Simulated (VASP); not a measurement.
# Yb: single point with r2SCAN

Crystal: Yb.

```
Yb
1.0
     3.70957    0.00000    0.00000
    -1.85478    3.21258    0.00000
     0.00000    0.00000    6.13222
Yb
2
Direct
  0.33333 0.66667 0.25000
  0.66667 0.33333 0.75000
```

This isn't the form of Yb at room conditions, which is fcc.

| Item | Value |
| --- | --- |
| Program | VASP 6.6.1 |
| Task | single point |
| Functional | r2SCAN |
| Potentials or basis | VASP PAW PBE potentials, release 64 (Yb) |
| Cutoff | 520 eV |
| k mesh | 11 × 11 × 6 |
| Occupations | fermi-dirac, width 0.1 eV |
| Spin | no spin polarisation |

```
Pressure               : -1.0 GPa
Band gap on the k mesh : zero (bands 24 and 25 overlap by 0.14 eV)
```

Levels at points of the mesh, in eV from the Fermi level:
```csv
k point,band 21,band 22,band 23,band 24,band 25,band 26,band 27,band 28
"(0.00, 0.00, 0.00)",-0.47,-0.47,-0.46,-0.45,0.12,3.02,3.09,3.09
"(0.00, 0.00, 0.50)",-0.45,-0.45,-0.45,-0.45,1.62,1.62,3.09,3.09
```

It took 18 min on 1 thread of AMD EPYC 9R45 96-Core Processor (Zen 5), with other jobs on the host, peak memory 0.26 GiB.

Caveat: the PAW data sets were made with another functional, which shifts forces and pressure a little; spin-orbit coupling is left out, which moves the levels of the heavy elements. Spin polarisation is off, so any magnetic state and its effect on volume and gap are missing.
